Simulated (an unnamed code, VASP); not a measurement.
One calculation of Si, two programs

File INCAR:

```
SYSTEM = Si
PREC = Accurate ; ENCUT = 520
EDIFF = 1E-7 ; ISMEAR = -1
SIGMA = 0.1 ; LREAL = .FALSE.
LASPH = .TRUE. ; NELM = 60
ALGO = Normal ; ISIF = 2
LWAVE = .FALSE. ; LCHARG = .FALSE.
GGA = PE ; NBANDS = 11
```

Contents of KPOINTS:

```
Automatic mesh
0
G
  18 18 18
  0 0 0
```

POSCAR

```
Si
1.0
   -1.9333378070      1.9333378070      1.0271645835
    1.9333378070     -1.9333378070      1.0271645835
    1.9333378070      1.9333378070     -1.0271645835
Si
2
Direct
   -0.3750000000     -0.1250000000     -0.2500000000
    0.3750000000      0.1250000000      0.2500000000
```

Input for the unnamed code:

```yaml
crystal:
  lattice:
    - [-1.933337807, 1.933337807, 1.0271645835]
    - [1.933337807, -1.933337807, 1.0271645835]
    - [1.933337807, 1.933337807, -1.0271645835]
  atoms:
    - { symbol: Si, position: [-0.375, -0.125, -0.25] }
    - { symbol: Si, position: [0.375, 0.125, 0.25] }
kpoints:
  mp_grid: { grid: [18, 18, 18] }
scf:
  occupations: { method: fermi_dirac, width: 0.1 }
hamiltonian:
  xc: pbe
  pseudopotentials: { kind: paw }
output:
  forces: true
  stress: true
  eigenvalues: true
  populations: true
```

Change from the starting cell: volume scaled by 0.5, PAW files.

Alike in both runs: task single point; functional PBE; k mesh 18 × 18 × 18; occupations fermi-dirac, width 0.1 eV; no spin polarisation.

```csv
,VASP,unnamed code
version,VASP 6.6.1,unnamed code
potentials or method,"VASP PAW PBE potentials, release 64 (Si)","PAW with the unnamed code's default frozen-core files, scalar-relativistic"
plane-wave cutoff (eV),520,420
valence electrons in the cell,8,8
```

|  | VASP | unnamed code | unnamed code less VASP |
| --- | --- | --- | --- |
| pressure (GPa) | 304.9 | 305.4 | +0.47 |
| traceless stress, the component that is largest in VASP (GPa) | -0.36 | -0.28 | +0.072 |

Both programs put the cell under a high pressure, so it lies far from rest at this level. The functional is the same, so the differences come from potentials, cutoffs and numerics.

Noted on VASP's run: the cell as given lies far from equilibrium.

Time and hardware:

|  | unnamed code | VASP |
| --- | --- | --- |
| wall time | 3.9 s | not given |
| run on | 1 thread | 1 core |
| processor | Intel Xeon Platinum 8488C (Sapphire Rapids) | Intel Xeon 6975P-C (Granite Rapids) |
| launch command | `dft run input.yaml --threads 1 --pin off --max-ram 2048MiB --backend cpu --events-out ev --progress --plain --runs-dir out` | `mpirun -np 1 vasp_std > vasp.out` |

Each time is that of a single run on a shared host, so it is rough. A time includes anything else that the run computed. The unnamed code was a development build.
